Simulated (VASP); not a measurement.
Write the native input for VASP 6.6.1 that does the following.

```yaml
Task: single point
Functional: PBE
Potentials_or_basis: VASP PAW PBE potentials, release 64 (Ti_sv, H)
Cutoff: 520 eV
k_mesh: 6 × 6 × 1
Occupations: gaussian, width 0.1 eV
Spin: no spin polarisation
Dipole_correction: yes
Further_INCAR_settings: ALGO = Normal; EDIFF = 1e-07; NBANDS = 47
```

The structure of Ti3H lies in POSCAR:

```
Ti3H
1.0
    4.6037402164      0.0000000000      0.0000000000
   -2.3018701082      3.9869559799      0.0000000000
    0.0000000000      0.0000000000     22.4968206792
Ti H
6 2
Direct
    0.6666666667      0.3333333333      0.1778029019
    0.3333333333      0.6666666667      0.2195747837
    0.0000000000      0.0000000000      0.2613466656
    0.6666666667      0.3333333333      0.2980472718
    0.3333333333      0.6666666667      0.3304570052
    0.0000000000      0.0000000000      0.3776898434
    0.4185444916      1.0000000000      0.4688138306
    0.5814555084      1.0000000000      0.4688138306
```

One way to write it, as run:

INCAR

```
SYSTEM = Ti3H
PREC = Accurate
ENCUT = 520
EDIFF = 1E-7
ISMEAR = 0
SIGMA = 0.1
LREAL = .FALSE.
LASPH = .TRUE.
NELM = 100
ALGO = Normal
ISIF = 2
LWAVE = .FALSE.
LCHARG = .TRUE.
LDIPOL = .TRUE.
IDIPOL = 3
DIPOL = 0.5 0.5 0.325
GGA = PE
LELF = .TRUE.
LVHAR = .TRUE.
LVACPOTAV = .TRUE.
NBANDS = 47
```

KPOINTS

```
regular mesh
0
G
  6 6 1
  0 0 0
```

Potentials or basis: VASP PAW PBE potentials, release 64 (Ti_sv, H).

Launch:

```console
$ cat potpaw_PBE.64/Ti_sv/POTCAR potpaw_PBE.64/H/POTCAR > POTCAR
$ mpirun -np 1 vasp_std > vasp.out
```

Results of the run:

```yaml
Largest_force: 0.504 eV/Å
Band_gap_on_the_k_mesh: zero (bands 37 and 38 overlap by 0.24 eV)
```

It took 11 min on 1 thread of Intel(R) Xeon(R) Platinum 8488C (Sapphire Rapids), with other jobs on the host, peak memory 0.56 GiB.
